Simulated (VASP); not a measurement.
A run of VASP 6.6.1 is set up as follows.

Contents of INCAR:

```
SYSTEM = Sc6As
PREC = Accurate
ENCUT = 500
EDIFF = 1E-6
ISMEAR = 0
SIGMA = 0.2
LREAL = .False.
LASPH = .True.
NELM = 120
ALGO = Normal
ISIF = 2
LWAVE = .False.
LCHARG = .True.
GGA = PE
LELF = .True.
LVHAR = .True.
NBANDS = 44
GGA_COMPAT = .False.
```

The input KPOINTS:

```
regular mesh
0
Gamma
  3 3 3
  0 0 0
```

File POSCAR:

```
Sc6As
1.0
    7.0395825758      0.0000000000      0.0000000000
    0.0000000000      7.0395825758      0.0000000000
    0.0000000000      0.0000000000      7.0395825758
Sc As
6 1
Direct
    0.2048486327      0.5000000000      0.5000000000
    0.5000000000      0.5000000000      0.7951513673
    0.5000000000      0.5000000000      0.2048486327
    0.5000000000      0.2048486327      0.5000000000
    0.5000000000      0.7951513673      0.5000000000
    0.7951513673      0.5000000000      0.5000000000
    0.0000000000      0.0000000000      0.0000000000
```

Potentials or basis: VASP PAW PBE potentials, release 64 (Sc_sv, As).

The run is started by

```bash
$ cat potpaw_PBE.64/Sc_sv/POTCAR potpaw_PBE.64/As/POTCAR > POTCAR
$ mpirun -np 1 vasp_std > vasp.out
```

Estimate the band gap on the k mesh.

zero (an odd number of electrons rules out a gap without spin polarisation).

Predict the largest force.

0.062 eV/Å.

Estimate the pressure.

0.3 GPa.

Forces on the atoms (eV/Å):
```
Sc  -0.062  0.000  0.000
Sc   0.000  0.000  0.062
Sc   0.000  0.000 -0.062
Sc   0.000 -0.062  0.000
Sc   0.000  0.062  0.000
Sc   0.062  0.000  0.000
As   0.000  0.000  0.000
```

Time and hardware: the PBE single point behind this (7 atoms in its input) took 2.7 min of wall time on one MPI rank of Intel Xeon (Emerald Rapids). The host was shared with other jobs.
